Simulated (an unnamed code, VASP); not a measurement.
# Two plane-wave programs on AlC

```xyz
4
Lattice="3.6577 0.0000 0.0000 -1.8288 3.1676 0.0000 0.0000 0.0000 5.9171" Properties=species:S:1:pos:R:3 pbc="T T T"
Al    0.0000    2.1118    0.0000
Al    1.8288    1.0559    2.9585
C     0.0000    2.1118    2.2781
C     1.8288    1.0559    5.2366
```

Change from the starting cell: species swapped into the MnS type (P6_3mc, No. 186).

Alike in both runs: task relaxation of cell and atoms; functional PBE; k mesh 6 × 6 × 4; occupations gaussian, width 0.2 eV; no spin polarisation.

```csv
,VASP,unnamed code
version,VASP 6.6.1,unnamed code
potentials or method,"VASP PAW PBE potentials, release 64 (Al, C), cutoff 600 eV","scalar-relativistic, plane waves, PAW"
valence electrons in the cell,14,14
```

VASP gave:

* gap on the k mesh at the Fermi level, each at its own relaxed structure (eV): none
* relaxed volume (Å³/atom): 11.56
* relaxed cell length with the largest relative difference (Å): 4.397

Problem. Estimate the unnamed code's values.

Solution. gap on the k mesh at the Fermi level, each at its own relaxed structure (eV): none; relaxed volume (Å³/atom): 11.59; relaxed cell length with the largest relative difference (Å): 4.380.

A gap of «none» marks a metal or a gap that the smearing closes.

Noted on VASP's run: the volume moved by over 15 %.

Cost of the runs:

|  | VASP | unnamed code |
| --- | --- | --- |
| wall time | not given | 19 s |
| run on | 1 core | 1 thread |
| processor | Intel Xeon 6975P-C (Granite Rapids) | Arm Neoverse V1 |
| launch command | `mpirun -np 1 vasp_std > vasp.out` | `dft run input.yaml --threads 1 --pin off --max-ram 2560MiB --backend cpu --events-out ev --progress --plain --runs-dir out` |

Each time is that of a single run on a shared host, so it is rough. The unnamed code's time covers its whole relaxation, of 9 steps. The unnamed code was a development build. These times show the scale of the cost.
